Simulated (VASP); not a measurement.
# GaN (F-43m) in VASP: single point with LDA

Aim: the single point of GaN with LDA.

All numbers are computed with VASP 6.6.1; they aren't measurements. Logs are shortened: lines on timing, memory, paths and dates and some standing lists are left out, and cuts for length are marked.

## (1) The cell of the first run

The structure is cubic, space group F-43m (No. 216). The conventional cell has a = 4.455 Å, b = 4.455 Å, c = 4.455 Å, α = 90.00°, β = 90.00°, γ = 90.00°. Ga (site symmetry -43m) has 4 N at 1.93 Å within 2.6 Å. N (site symmetry -43m) has 4 Ga at 1.93 Å within 2.6 Å.

## (2) Single point, LDA

INCAR reads:

```
PREC     = Accurate       # precision mode
ENCUT    = 600            # plane-wave cutoff, eV
EDIFF    = 1E-6           # SCF threshold, eV
ISMEAR   = 0              # smearing method
SIGMA    = 0.02           # smearing width, eV
LREAL    = False          # projectors in reciprocal space
LASPH    = True           # aspherical terms in the spheres
NELM     = 120            # most SCF steps
ALGO     = Normal         # electronic algorithm
ISIF     = 2              # what is computed and relaxed
LWAVE    = False          # write WAVECAR
LCHARG   = False          # write CHGCAR
GGA      = CA             # functional
NBANDS   = 16             # bands
GGA_COMPAT= False
```

KPOINTS reads:

```
regular mesh
0
Gamma
  10 10 10
```

POSCAR reads:

```
GaN
1.0
    0.0000000000      2.2277008268      2.2277008268
    2.2277008268      0.0000000000      2.2277008268
    2.2277008268      2.2277008268      0.0000000000
Ga N
1 1
Direct
    0.0000000000      0.0000000000      0.0000000000
    0.2500000000      0.2500000000      0.2500000000
```

Potentials or basis: VASP PAW LDA potentials, release 64 (Ga_d, N).

Launch:

```console
> cat potpaw_LDA.64/Ga_d/POTCAR potpaw_LDA.64/N/POTCAR > POTCAR
> mpirun -np 1 vasp_std > vasp.out
```

OUTCAR:

```text
PREC = Accurate
   ENCUT = 600
   EDIFF = 1E-6
   ISMEAR = 0
   LREAL = False
   LASPH = True
   NELM = 120
   ISIF = 2
   GGA = CA

 ion  position               nearest neighbor table
   1  0.000  0.000  0.000-   2 1.93   2 1.93   2 1.93   2 1.93
   2  0.250  0.250  0.250-   1 1.93   1 1.93   1 1.93   1 1.93

  LATTYP: Found a face centered cubic cell.
 ALAT       =     4.4554016536

  Lattice vectors:

 A1 = (   0.0000000000,   2.2277008268,   2.2277008268)
 A2 = (   2.2277008268,   0.0000000000,   2.2277008268)
 A3 = (   2.2277008268,   2.2277008268,   0.0000000000)

Analysis of symmetry for initial positions (statically):
=====================================================================
 Subroutine PRICEL returns:
 Original cell was already a primitive cell.

 Routine SETGRP: Setting up the symmetry group for a
 face centered cubic supercell.

 Subroutine GETGRP returns: Found 24 space group operations
 (whereof 24 operations were pure point group operations)
 out of a pool of 48 trial point group operations.

The static configuration has the point symmetry T_d .

Analysis of symmetry for dynamics (positions and initial velocities):
=====================================================================
 Subroutine PRICEL returns:
 Original cell was already a primitive cell.

 Routine SETGRP: Setting up the symmetry group for a
 face centered cubic supercell.

 Subroutine GETGRP returns: Found 24 space group operations
 (whereof 24 operations were pure point group operations)
 out of a pool of 48 trial point group operations.

The dynamic configuration has the point symmetry T_d .

 Subroutine INISYM returns: Found 24 space group operations
 (whereof 24 operations are pure point group operations),
 and found     1 'primitive' translations

----------------------------------------------------------------------------------------

                                     Primitive cell

  volume of cell :      22.1106

  direct lattice vectors                    reciprocal lattice vectors
     0.000000000  2.227700827  2.227700827    -0.224446655  0.224446655  0.224446655
     2.227700827  0.000000000  2.227700827     0.224446655 -0.224446655  0.224446655
     2.227700827  2.227700827  0.000000000     0.224446655  0.224446655 -0.224446655

  length of vectors
     3.150444722  3.150444722  3.150444722     0.388753011  0.388753011  0.388753011

  position of ions in fractional coordinates (direct lattice)
     0.000000000  0.000000000  0.000000000
     0.250000000  0.250000000  0.250000000

  ion indices of the primitive-cell ions
   primitive index   ion index
                 1           1
                 2           2

----------------------------------------------------------------------------------------

 KPOINTS: regular mesh

Automatic generation of k-mesh.
 Grid dimensions read from file:
 generate k-points for:   10   10   10

 Generating k-lattice:

  Cartesian coordinates                     Fractional coordinates (reciprocal lattice)
    -0.022444666  0.022444666  0.022444666     0.100000000  0.000000000  0.000000000
     0.022444666 -0.022444666  0.022444666     0.000000000  0.100000000  0.000000000
     0.022444666  0.022444666 -0.022444666     0.000000000  0.000000000  0.100000000

  Length of vectors
     0.038875301  0.038875301  0.038875301

  Shift w.r.t. Gamma in fractional coordinates (k-lattice)
     0.000000000  0.000000000  0.000000000

 Subroutine IBZKPT returns following result:
 ===========================================

 Found     47 irreducible k-points:

 Following reciprocal coordinates:
            Coordinates               Weight
  0.000000  0.000000  0.000000      1.000000
  0.100000  0.000000  0.000000      8.000000
  0.200000  0.000000  0.000000      8.000000
  0.300000  0.000000  0.000000      8.000000
  0.400000  0.000000  0.000000      8.000000
  0.500000  0.000000  0.000000      4.000000
[... 16 lines left out ...]
  0.300000  0.300000  0.000000      6.000000
  0.400000  0.300000  0.000000     24.000000
 [... further k-points ...]
   k-points           NKPTS =     47   k-points in BZ     NKDIM =     47   number of bands    NBANDS=     16
   number of dos      NEDOS =    301   number of ions     NIONS =      2
   total plane-waves  NPLWV =  21952
   dimension x,y,z NGX =    28 NGY =   28 NGZ =   28
   dimension x,y,z NGXF=    56 NGYF=   56 NGZF=   56
   ions per type =               1   1
   NGX,Y,Z   is equivalent  to a cutoff of  14.78, 14.78, 14.78 a.u.
   NGXF,Y,Z  is equivalent  to a cutoff of  29.55, 29.55, 29.55 a.u.
 SYSTEM =  unknown system
   PREC   = accura    normal or accurate (medium, high low for compatibility)
   ISTART =      0    job   : 0-new  1-cont  2-samecut
   ICHARG =      2    charge: 1-file 2-atom 10-const
   ISPIN  =      1    spin polarized calculation?
   LNONCOLLINEAR =      F non collinear calculations
   LSORBIT =      F    spin-orbit coupling
   LASPH  =      T    aspherical Exc in radial PAW
   ENCUT  =  600.0 eV  44.10 Ry    6.64 a.u.   6.29  6.29  6.29*2*pi/ulx,y,z
   NELM   =    120;   NELMIN=  2; NELMDL= -5     # of ELM steps
   EDIFF  = 0.1E-05   stopping-criterion for ELM
   LREAL  =      F    real-space projection
   EDIFFG = 0.1E-04   stopping-criterion for IOM
   NSW    =      0    number of steps for IOM
   IBRION =     -1    ionic relax: 0-MD 1-quasi-New 2-CG
   NFREE  =      0    steps in history (QN), initial steepest desc. (CG)
   ISIF   =      2    stress and relaxation
   ISYM   =      2    0-nonsym 1-usesym 2-fastsym
   POTIM  = 0.5000    time-step for ionic-motion
   TEBEG  =    0.0;   TEEND  =   0.0 temperature during run
   PSTRESS=    0.0 pullay stress
   NELECT =      18.0000    total number of electrons
   NUPDOWN=      -1.0000    fix difference up-down
   EMIN   =  10.00;   EMAX   =-10.00  energy-range for DOS
   EFERMI =   0.00;   METHOD = LEGACY
   ISMEAR =     0;   SIGMA  =   0.02  broadening in eV -4-tet -1-fermi 0-gaus
   EFERMI_NEDOS =   21; number of points for ismear=-14 and -15
   IALGO  =     38    algorithm
   IMIX   =      4    mixing-type and parameters
     AMIX     =   0.40;   BMIX     =  1.00
     AMIX_MAG =   1.60;   BMIX_MAG =  1.00
  volume/ion in A,a.u.               =      11.06        74.60
  Fermi-wavevector in a.u.,A,eV,Ry     =   1.528617  2.888668 31.792342  2.336671
  Thomas-Fermi vector in A             =   2.636351
   LORBIT       =      0    0 simple, 1 ext, 2 COOP (PROOUT), +10 PAW based schemes
   GGA     = CA    functional components
   LHFCALC =     F    Hartree Fock is set to
   AEXX    =    0.0000 exact exchange contribution
   IVDW    =     0    specifies the selected vdW correction
   LEPSILON=     F    determine dielectric tensor
   LRPA    =     F    only Hartree local field effects (RPA)
 non-spin polarized calculation
 Gauss-broadening in eV      SIGMA  =   0.02
  energy-cutoff  :      600.00
  volume of cell :       22.11
 maximum number of plane-waves:       754
 NGX is ok and might be reduce to    28

 number of electron      18.0000001 magnetization

 Free energy of the ion-electron system (eV)
  ---------------------------------------------------
  ext. energy  EPLUGINS =         0.00000000
  ---------------------------------------------------
  free energy    TOTEN  =       -13.94409870 eV

  energy without entropy =      -13.94409870  energy(sigma->0) =      -13.94409870

 E-fermi :   5.6251     XC(G=0): -12.3037

 val. band max:        5.4190177915   @ k =   0.0000   0.0000   0.0000
 cond. band min:       7.3909787304   @ k =   0.0000   0.0000   0.0000
 fundamental gap:      1.9719609389
 Fermi energy:         5.6251090355

 k-point     1 :       0.0000    0.0000    0.0000
  band No.  band energies     occupation
      1     -10.6889      2.00000
      2      -8.1720      2.00000
      3      -8.1720      2.00000
      4      -8.1720      2.00000
      5      -7.8177      2.00000
      6      -7.8177      2.00000
[... 8 lines left out ...]
     15      24.3617      0.00000
     16      24.3617      0.00000

 k-point     2 :       0.1000    0.0000    0.0000
  band No.  band energies     occupation
      1     -10.5693      2.00000
      2      -8.1569      2.00000
      3      -8.1569      2.00000
      4      -8.1340      2.00000
      5      -7.8192      2.00000
      6      -7.8192      2.00000
[... 8 lines left out ...]
     15      23.0799      0.00000
     16      23.0799      0.00000

 k-point     3 :       0.2000    0.0000    0.0000
  band No.  band energies     occupation
      1     -10.2675      2.00000
      2      -8.1221      2.00000
      3      -8.1221      2.00000
      4      -7.9681      2.00000
      5      -7.8181      2.00000
      6      -7.8181      2.00000
[... 8 lines left out ...]
     15      22.3046      0.00000
     16      22.3046      0.00000

 k-point     4 :       0.3000    0.0000    0.0000
  band No.  band energies     occupation
      1      -9.9497      2.00000
      2      -8.0913      2.00000
      3      -8.0913      2.00000
      4      -7.8032      2.00000
      5      -7.8032      2.00000
      6      -7.5427      2.00000
[... 8 lines left out ...]
     15      22.8131      0.00000
     16      22.8131      0.00000

 k-point     5 :       0.4000    0.0000    0.0000
  band No.  band energies     occupation
      1      -9.7655      2.00000
      2      -8.0781      2.00000
      3      -8.0781      2.00000
      4      -7.7782      2.00000
      5      -7.7782      2.00000
      6      -6.8602      2.00000
[... 8 lines left out ...]
     15      24.2576      0.00000
     16      24.2576      0.00000

 k-point     6 :       0.5000    0.0000    0.0000
  band No.  band energies     occupation
      1      -9.7139      2.00000
      2      -8.0758      2.00000
      3      -8.0758      2.00000
      4      -7.7657      2.00000
      5      -7.7657      2.00000
      6      -6.4388      2.00000
[... 8 lines left out ...]
     15      25.2907      0.00000
     16      25.2907      0.00000
[... 267 lines left out ...]
 k-point    21 :      -0.3000    0.2000    0.0000
  band No.  band energies     occupation
      1      -9.6912      2.00000
      2      -8.0667      2.00000
      3      -8.0163      2.00000
      4      -7.8258      2.00000
      5      -7.8247      2.00000
      6      -6.7208      2.00000
[... 8 lines left out ...]
     15      22.8784      0.00000
     16      26.2919      0.00000

 k-point    22 :      -0.2000    0.2000    0.0000
  band No.  band energies     occupation
      1      -9.8523      2.00000
      2      -8.0745      2.00000
      3      -8.0568      2.00000
      4      -7.8432      2.00000
      5      -7.8369      2.00000
      6      -7.3466      2.00000
[... 8 lines left out ...]
     15      22.9176      0.00000
     16      26.2098      0.00000

 k-point    23 :       0.3000    0.3000    0.0000
  band No.  band energies     occupation
      1      -9.7609      2.00000
      2      -8.0190      2.00000
      3      -7.9622      2.00000
      4      -7.9622      2.00000
      5      -7.7620      2.00000
      6      -7.3308      2.00000
[... 8 lines left out ...]
     15      27.7312      0.00000
     16      28.3185      0.00000

 k-point    24 :       0.4000    0.3000    0.0000
  band No.  band energies     occupation
      1      -9.6413      2.00000
      2      -8.0375      2.00000
      3      -7.9249      2.00000
      4      -7.9235      2.00000
      5      -7.7508      2.00000
      6      -6.8260      2.00000
[... 8 lines left out ...]
     15      28.1207      0.00000
     16      28.1545      0.00000

 [... further k-points ...]

------------------------ aborting loop because EDIFF is reached ----------------------------------------

  FORCE on cell =-STRESS in cart. coord.  units (eV):
  Direction    XX          YY          ZZ          XY          YZ          ZX
  --------------------------------------------------------------------------------------
  -------------------------------------------------------------------------------------
  Total        0.1401891      0.1401891      0.1401891      0.0000000      0.0000000      0.0000000
  in kB       10.1583771     10.1583771     10.1583771      0.0000000      0.0000000      0.0000000
  external PRESSURE =      10.1583771 kB  Pullay stress =       0.0000000 kB

 VOLUME and BASIS-vectors are now :
 -----------------------------------------------------------------------------
  energy-cutoff  :      600.00
  volume of cell :       22.11
      direct lattice vectors                 reciprocal lattice vectors
     0.000000000  2.227700827  2.227700827    -0.224446655  0.224446655  0.224446655
     2.227700827  0.000000000  2.227700827     0.224446655 -0.224446655  0.224446655
     2.227700827  2.227700827  0.000000000     0.224446655  0.224446655 -0.224446655

 POSITION                                       TOTAL-FORCE (eV/Angst)
 -----------------------------------------------------------------------------------
      0.00000      0.00000      0.00000        -0.000000     -0.000000     -0.000000
      1.11385      1.11385      1.11385         0.000000      0.000000      0.000000
 -----------------------------------------------------------------------------------
    total drift:                               -0.000000     -0.000000      0.000000

  FREE ENERGIE OF THE ION-ELECTRON SYSTEM (eV)
  ---------------------------------------------------
  free  energy   TOTEN  =       -13.9440987043 eV

  energy  without entropy=      -13.9440987043  energy(sigma->0) =      -13.94409870
```

Run time: 26 s. Hardware: 1 thread of Intel Xeon 8481C, shared host; peak memory 0.15 GiB.

What came out:

| Item | Value |
| --- | --- |
| Free energy | -13.9441 eV |
| Pressure | 1.0 GPa |
| Band gap on the k mesh | 1.97 eV |
